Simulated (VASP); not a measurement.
Runs of VASP 6.6.1 on Co. The structure is that of space group P6_3/mmc (No. 194), or close to it. The cells are those of the table. 

```csv
potentials or basis,spin,cell,k mesh,cutoff (eV),smearing,gap on the mesh (eV),pressure (GPa),moment (μB)
"VASP PAW LDA potentials, release 64 (Co)","collinear, ferromagnetic start","a = 2.427, b = 2.427, c = 3.923 Å, angles 90.0, 90.0, 120.0°, 2 atoms",24 × 24 × 13,520,fermi-dirac 0.05 eV,none,-1.1,2.98
"VASP PAW LDA potentials, release 64 (Co_sv)","collinear, ferromagnetic start","a = 2.427, b = 2.427, c = 3.923 Å, angles 90.0, 90.0, 120.0°, 2 atoms",15 × 15 × 8,690,methfessel-paxton 0.3 eV,none,-1.5,(a)
"VASP PAW LDA potentials, release 64 (Co_sv)","collinear, ferromagnetic start","a = 2.427, b = 2.427, c = 3.923 Å, angles 90.0, 90.0, 120.0°, 2 atoms",15 × 15 × 8,690,fermi-dirac 0.1 eV,none,-2.2,2.87
"VASP PAW LDA potentials, release 64 (Co)",off,"a = 2.400, b = 2.400, c = 3.866 Å, angles 90.0, 90.0, 120.0°, 2 atoms",15 × 15 × 8,600,methfessel-paxton 0.1 eV,none,-2.0,-
"VASP PAW LDA potentials, release 64 (Co)",off,"a = 2.400, b = 2.400, c = 3.866 Å, angles 90.0, 90.0, 120.0°, 2 atoms",15 × 15 × 8,600,gaussian 1 eV,none,6.8,-
"VASP PAW LDA potentials, release 64 (Co)",off,"a = 2.400, b = 2.400, c = 3.866 Å, angles 90.0, 90.0, 120.0°, 2 atoms",15 × 15 × 8,600,methfessel-paxton 0.2 eV,none,-2.1,-
"VASP PAW LDA potentials, release 64 (Co)",off,"a = 2.400, b = 2.400, c = 3.866 Å, angles 90.0, 90.0, 120.0°, 2 atoms",15 × 15 × 8,600,methfessel-paxton 0.01 eV,none,-2.1,-
"VASP PAW LDA potentials, release 64 (Co)",off,"a = 2.400, b = 2.400, c = 3.866 Å, angles 90.0, 90.0, 120.0°, 2 atoms",2 × 2 × 2,600,fermi-dirac 0.1 eV,none,16.1,-
"VASP PAW LDA potentials, release 64 (Co)",off,"a = 2.400, b = 2.400, c = 3.866 Å, angles 90.0, 90.0, 120.0°, 2 atoms",15 × 15 × 8,600,methfessel-paxton 1 eV,none,(b),-
"VASP PAW LDA potentials, release 64 (Co)","collinear, ferromagnetic start","a = 2.395, b = 2.395, c = 3.870 Å, angles 90.0, 90.0, 120.0°, 2 atoms",24 × 24 × 13,520,fermi-dirac 0.05 eV,none,10.9,2.87
"VASP PAW LDA potentials, release 64 (Co_sv)","collinear, ferromagnetic start","a = 2.427, b = 2.427, c = 3.923 Å, angles 90.0, 90.0, 120.0°, 2 atoms",15 × 15 × 8,690,fermi-dirac 0.01 eV,none,-1.1,3.02
```

Alike in all rows: task single point; level LDA.

Task: Estimate the missing entries.

Result: (a) 3.04; (b) -0.3.

Caveats: some runs use coarse meshes; the cell stands under pressure (at least some runs); so wide a smearing shifts energies and pressures (at least some runs).

A gap of «none» marks levels without a gap at the run's occupations.

The runs don't all hold the same shells in valence.

Cost: 11 timed runs behind this (LDA single point; inputs of 2 atoms) needed 3.1 s to 7.1 min of wall time each (median 44 s), on one MPI rank of various AMD EPYC and Intel Xeon processors. Launch command: `mpirun -np 1 vasp_std > vasp.out`. The hosts were shared, so the times are rough.
